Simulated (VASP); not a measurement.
# Ga3As (R-3m) in VASP: further runs

Runs on Ga3As. Level: PBE. Tasks: relaxation of cell and atoms, single point.

Program: VASP 6.6.1. These are calculated values, not measurements. Logs are shortened: lines on timing, memory, paths and dates and some standing lists are left out, and cuts for length are marked.

### Step 1. The cell of the first run

Symmetry: R-3m, No. 166, trigonal system. The conventional cell has a = 4.475 Å, b = 4.475 Å, c = 14.746 Å, α = 90.00°, β = 90.00°, γ = 120.00°. Within 3.5 Å of Ga (site symmetry 3m) lie 6 Ga at 2.63 to 2.76 Å and 4 As at 2.94 to 3.25 Å. Ga (site symmetry -3m) has 6 Ga at 2.63 Å and 6 As at 3.57 Å within 3.6 Å. As (site symmetry -3m) has 14 Ga at 2.94 to 3.57 Å within 3.9 Å.

The cell was generated, and may not be a known phase.

### Step 2. Relaxation of cell and atoms, PBE

File INCAR:

```
  PREC = Accurate
  ENCUT = 600
  EDIFF = 1E-6
  ISMEAR = 0
  SIGMA = 0.1
  LREAL = F
  LASPH = T
  NELM = 100
  ALGO = Normal
  ISIF = 3
  LWAVE = F
  LCHARG = F
  GGA = PE
  IBRION = 2
  NSW = 90
  EDIFFG = -0.04
```

File KPOINTS:

```
Automatic mesh
0
Gamma
  6 6 6
```

File POSCAR:

```
Ga3As
1.0
    2.2375143000      1.2918294800      4.9152569400
   -2.2375143000      1.2918294800      4.9152569400
    0.0000000000     -2.5836589600      4.9152569400
Ga As
3 1
Direct
    0.1991558800      0.1991558800      0.1991558800
    0.8008441200      0.8008441200      0.8008441200
    0.5000000000      0.5000000000      0.5000000000
    0.0000000000      0.0000000000      0.0000000000
```

Potentials or basis: VASP PAW PBE potentials, release 64 (Ga_d, As).

On the command line:

```bash
cat potpaw_PBE.64/Ga_d/POTCAR potpaw_PBE.64/As/POTCAR > POTCAR
mpirun -np 1 vasp_std > vasp.out
```

OUTCAR:

```text
PREC = Accurate
   ENCUT = 600
   EDIFF = 1E-6
   ISMEAR = 0
   LREAL = F
   LASPH = T
   NELM = 100
   ISIF = 3
   GGA = PE
   IBRION = 2
   NSW = 90
   EDIFFG = -0.04

 ion  position               nearest neighbor table
   1  0.199  0.199  0.199-   3 2.63   3 2.63   3 2.63   2 2.76   2 2.76   2 2.76
   2  0.801  0.801  0.801-   3 2.63   3 2.63   3 2.63   1 2.76   1 2.76   1 2.76
   3  0.500  0.500  0.500-   1 2.63   2 2.63   1 2.63   1 2.63   2 2.63   2 2.63
   4  0.000  0.000  0.000-

  LATTYP: Found a trigonal (rhomboedric) cell.
 ALAT       =     5.5529311570
 COS(alpha) =     0.6752740050

  Lattice vectors:

 A1 = (   2.2375143000,   1.2918294800,   4.9152569400)
 A2 = (  -2.2375143000,   1.2918294800,   4.9152569400)
 A3 = (   0.0000000000,  -2.5836589600,   4.9152569400)

Analysis of symmetry for initial positions (statically):
=====================================================================
 Subroutine PRICEL returns:
 Original cell was already a primitive cell.

 Routine SETGRP: Setting up the symmetry group for a
 trigonal (rhombohedral) supercell.

 Subroutine GETGRP returns: Found 12 space group operations
 (whereof 12 operations were pure point group operations)
 out of a pool of 12 trial point group operations.

The static configuration has the point symmetry D_3d.

Analysis of symmetry for dynamics (positions and initial velocities):
=====================================================================
 Subroutine PRICEL returns:
 Original cell was already a primitive cell.

 Routine SETGRP: Setting up the symmetry group for a
 trigonal (rhombohedral) supercell.

 Subroutine GETGRP returns: Found 12 space group operations
 (whereof 12 operations were pure point group operations)
 out of a pool of 12 trial point group operations.

The dynamic configuration has the point symmetry D_3d.

 Subroutine INISYM returns: Found 12 space group operations
 (whereof 12 operations are pure point group operations),
 and found     1 'primitive' translations

----------------------------------------------------------------------------------------

                                     Primitive cell

  volume of cell :      85.2449

[... 86 lines left out ...]
   ISPIN  =      1    spin polarized calculation?
   LNONCOLLINEAR =      F non collinear calculations
   LSORBIT =      F    spin-orbit coupling
   LASPH  =      T    aspherical Exc in radial PAW
   ENCUT  =  600.0 eV  44.10 Ry    6.64 a.u.  11.09 11.09 11.09*2*pi/ulx,y,z
   NELM   =    100;   NELMIN=  2; NELMDL= -5     # of ELM steps
   EDIFF  = 0.1E-05   stopping-criterion for ELM
   LREAL  =      F    real-space projection
   EDIFFG = -.4E-01   stopping-criterion for IOM
   NSW    =     90    number of steps for IOM
   IBRION =      2    ionic relax: 0-MD 1-quasi-New 2-CG
   NFREE  =      1    steps in history (QN), initial steepest desc. (CG)
   ISIF   =      3    stress and relaxation
   ISYM   =      2    0-nonsym 1-usesym 2-fastsym
   POTIM  = 0.5000    time-step for ionic-motion
   TEBEG  =    0.0;   TEEND  =   0.0 temperature during run
   PSTRESS=    0.0 pullay stress
   NELECT =      44.0000    total number of electrons
   NUPDOWN=      -1.0000    fix difference up-down
   EMIN   =  10.00;   EMAX   =-10.00  energy-range for DOS
   EFERMI =   0.00;   METHOD = LEGACY
   ISMEAR =     0;   SIGMA  =   0.10  broadening in eV -4-tet -1-fermi 0-gaus
   EFERMI_NEDOS =   21; number of points for ismear=-14 and -15
   IALGO  =     38    algorithm
   IMIX   =      4    mixing-type and parameters
     AMIX     =   0.40;   BMIX     =  1.00
     AMIX_MAG =   1.60;   BMIX_MAG =  1.00
  volume/ion in A,a.u.               =      21.31       143.82
  Fermi-wavevector in a.u.,A,eV,Ry     =   1.313216  2.481619 23.463747  1.724537
  Thomas-Fermi vector in A             =   2.443554
   LORBIT       =      0    0 simple, 1 ext, 2 COOP (PROOUT), +10 PAW based schemes
   GGA     = PE    functional components
   LHFCALC =     F    Hartree Fock is set to
   AEXX    =    0.0000 exact exchange contribution
   IVDW    =     0    specifies the selected vdW correction
   LEPSILON=     F    determine dielectric tensor
   LRPA    =     F    only Hartree local field effects (RPA)
 conjugate gradient relaxation of ions
 non-spin polarized calculation
 Gauss-broadening in eV      SIGMA  =   0.10
  energy-cutoff  :      600.00
  volume of cell :       85.24
 maximum number of plane-waves:      2859
 NGX is ok and might be reduce to    48

--------------------------------------- Ionic step        1  -------------------------------------------

 number of electron      44.0000002 magnetization

 Free energy of the ion-electron system (eV)
  ---------------------------------------------------
  ext. energy  EPLUGINS =         0.00000000
  ---------------------------------------------------
  free energy    TOTEN  =       -11.97435255 eV

  energy without entropy =      -11.96733707  energy(sigma->0) =      -11.97084481

------------------------ aborting loop because EDIFF is reached ----------------------------------------

  FORCE on cell =-STRESS in cart. coord.  units (eV):
  Direction    XX          YY          ZZ          XY          YZ          ZX
  --------------------------------------------------------------------------------------
  -------------------------------------------------------------------------------------
  Total        2.9575219      2.9575219     -2.9655617      0.0000000      0.0000000      0.0000000
  in kB       55.5865947     55.5865944    -55.7377030      0.0000000      0.0000000      0.0000000
  external PRESSURE =      18.4784953 kB  Pullay stress =       0.0000000 kB
[... 1505 lines left out ...]
  FREE ENERGIE OF THE ION-ELECTRON SYSTEM (eV)
  ---------------------------------------------------
  free  energy   TOTEN  =       -12.5171276644 eV

  energy  without entropy=      -12.5084586203  energy(sigma->0) =      -12.51279314

[... ionic steps 4 to 17 ...]

--------------------------------------- Ionic step       18  -------------------------------------------

 number of electron      44.0000002 magnetization

------------------------ aborting loop because EDIFF is reached ----------------------------------------
[... 71 lines left out ...]
--------------------------------------- Ionic step       20  -------------------------------------------

 number of electron      44.0000004 magnetization

 Free energy of the ion-electron system (eV)
  ---------------------------------------------------
  ext. energy  EPLUGINS =         0.00000000
  ---------------------------------------------------
  free energy    TOTEN  =       -13.02660923 eV

  energy without entropy =      -13.01877082  energy(sigma->0) =      -13.02269003

 E-fermi :   5.4108     XC(G=0): -10.6807

 val. band max:        5.4024319036   @ k =   0.5000   0.5000   0.3333
 cond. band min:       5.4606542965   @ k =  -0.3333   0.1667   0.1667
 fundamental gap:      0.0582223929
 Fermi energy:         5.4108281387
[... 727 lines left out ...]
  FREE ENERGIE OF THE ION-ELECTRON SYSTEM (eV)
  ---------------------------------------------------
  free  energy   TOTEN  =       -13.0266092268 eV

  energy  without entropy=      -13.0187708237  energy(sigma->0) =      -13.02269003

 reached required accuracy - stopping structural energy minimisation
```

OSZICAR:

```text
N       E                     dE             d eps       ncg     rms          rms(c)
DAV:   1     0.292394510622E+03    0.29239E+03   -0.24410E+04  1664   0.309E+03
DAV:   2     0.193021130546E+02   -0.27309E+03   -0.26944E+03  1776   0.540E+02
DAV:   3    -0.108484333519E+02   -0.30151E+02   -0.29439E+02  1920   0.147E+02
DAV:   4    -0.120615215812E+02   -0.12131E+01   -0.11759E+01  1966   0.273E+01
[... 220 lines left out ...]
DAV:   3    -0.130266418561E+02    0.60165E-03   -0.13880E-03  2092   0.690E-01    0.339E-02
DAV:   4    -0.130266156119E+02    0.26244E-04   -0.31055E-04  1754   0.501E-01    0.123E-02
DAV:   5    -0.130266098026E+02    0.58093E-05   -0.61895E-05  2484   0.163E-01    0.487E-03
DAV:   6    -0.130266092291E+02    0.57348E-06   -0.17625E-05  1590   0.484E-02    0.257E-03
DAV:   7    -0.130266092268E+02    0.23838E-08   -0.32426E-06  1206   0.276E-02
  20 F= -.13026609E+02 E0= -.13022690E+02  d E =-.509476E-03
```

Wall time 40 min (1 thread of Intel Xeon 8259CL, shared host); peak memory 0.39 GiB.

Results:

| Quantity | Value |
| --- | --- |
| Free energy | -13.0266 eV |
| Relaxed volume | 19.89 Å³/atom |
| Relaxed cell | a = 5.166 Å, b = 5.166 Å, c = 5.166 Å, α = 52.18°, β = 52.18°, γ = 52.18° |
| Space group after relaxing (to 0.1 Å) | R-3m (No. 166) |
| Energy gained by relaxing | 263.1 meV/atom |
| Ionic steps | 20 |
| Pressure after relaxing | 0.2 GPa |
| Largest force after relaxing | 0.025 eV/Å |
| Band gap on the k mesh | zero (bands 22 and 23 overlap by 2.52 eV) |

Forces in eV/Å, atoms in the order of the input:
```
Ga   0.000  0.000 -0.025
Ga   0.000  0.000  0.025
Ga   0.000  0.000  0.000
As   0.000  0.000  0.000
```

Step by step:
| step | energy change (eV) | largest force (eV/Å) | pressure (GPa) | volume (Å³) |
| --- | --- | --- | --- | --- |
| 1 | 0.0000 | 1.1673 | 1.85 | 85.24 |
| 2 | -0.3444 | 0.8760 | -0.72 | 88.16 |
| 3 | -0.5428 | 0.4985 | -3.25 | 92.31 |
| 4 | -0.6843 | 0.6164 | -1.02 | 85.66 |
| 5 | -0.7083 | 0.7104 | 0.96 | 81.22 |
| 6 | -0.8248 | 0.5422 | 1.12 | 79.33 |
| 7 | -0.9556 | 0.2484 | 2.15 | 75.83 |
| 8 | -0.6422 | 0.6632 | 10.42 | 69.08 |
| 9 | -0.9663 | 0.1555 | 2.62 | 74.94 |
| 10 | -1.0170 | 0.0856 | -1.45 | 81.89 |
| 11 | -1.0247 | 0.0270 | -0.74 | 79.92 |
| 12 | -1.0248 | 0.0193 | -0.59 | 79.75 |
| 13 | -1.0422 | 0.0591 | 0.20 | 79.03 |
| 14 | -1.0453 | 0.0531 | 1.11 | 78.05 |
| 15 | -1.0477 | 0.0597 | 0.73 | 78.46 |
| 16 | -1.0487 | 0.0265 | -0.30 | 80.35 |
| 17 | -1.0511 | 0.0472 | 0.14 | 79.44 |
| 18 | -1.0517 | 0.0428 | -0.05 | 79.70 |
| 19 | -1.0517 | 0.0418 | -0.10 | 79.75 |
| 20 | -1.0523 | 0.0252 | 0.18 | 79.58 |

Final structure:
```
CELL_PARAMETERS angstrom
2.27200 1.31174 4.45011
-2.27200 1.31174 4.45011
0.00000 -2.62348 4.45011
ATOMIC_POSITIONS crystal
Ga 0.24352 0.24352 0.24352
Ga 0.75648 0.75648 0.75648
Ga 0.50000 0.50000 0.50000
As 0.00000 0.00000 0.00000
```

### Step 3. Single point, PBE

This run uses another cell than the first one, of 20.41 Å³/atom.

File INCAR:

```
SYSTEM = Ga3As
  ALGO = Fast
  EDIFF = 1E-6
  ENCUT = 520
  GGA = PE
  ISIF = 2
  ISMEAR = 0
  LASPH = .TRUE.
  LCHARG = .FALSE.
  LREAL = .FALSE.
  LWAVE = .FALSE.
  NBANDS = 30
  NELM = 60
  PREC = Accurate
  SIGMA = 0.1
```

File KPOINTS:

```
k-points
0
G
  12 12 12
  0 0 0
```

File POSCAR:

```
Ga3As
1.0
    1.9167719350      1.1066487927      6.4134992825
   -1.9167719350      1.1066487927      6.4134992825
    0.0000000000     -2.2132975853      6.4134992826
Ga As
3 1
Direct
    0.2566395825      0.2566395825      0.2566395825
    0.7433604175      0.7433604175      0.7433604175
    0.5000000000      0.5000000000      0.5000000000
    0.0000000000      0.0000000000      0.0000000000
```

Potentials or basis: VASP PAW PBE potentials, release 64 (Ga_d, As).

On the command line:

```bash
cat potpaw_PBE.64/Ga_d/POTCAR potpaw_PBE.64/As/POTCAR > POTCAR
mpirun -np 1 vasp_std > vasp.out
```

Wall time 30 min (1 thread of Intel Xeon 8259CL, shared host); peak memory 0.62 GiB.

Results (log left out):

```
Free energy            : -13.4328 eV
Pressure               : 0.2 GPa
Largest force          : 0.009 eV/Å
Band gap on the k mesh : zero (bands 22 and 23 overlap by 3.81 eV)
```

Forces in eV/Å, atoms in the order of the input:
```
Ga   0.000  0.000 -0.009
Ga   0.000  0.000  0.009
Ga   0.000  0.000  0.000
As   0.000  0.000  0.000
```

Levels at points of the mesh, in eV from the Fermi level:
```
           k point  band 19  band 20  band 21  band 22  band 23  band 24  band 25  band 26
(0.00, 0.00, 0.00)    -0.16    -0.16     0.72     0.93     3.13     3.13     3.38     3.38
(0.50, 0.00, 0.00)    -5.22    -2.86    -1.85    -1.66     0.38     0.72     0.74     6.60
(0.50, 0.50, 0.00)    -4.71    -2.92    -2.09    -1.76     1.78     2.35     2.86     3.11
(0.50, 0.50, 0.50)    -3.46    -0.19    -0.19     2.42     2.59     2.59     4.17     5.33
```

The gap in the log of VASP goes by the Fermi energy; the results here count the filled bands.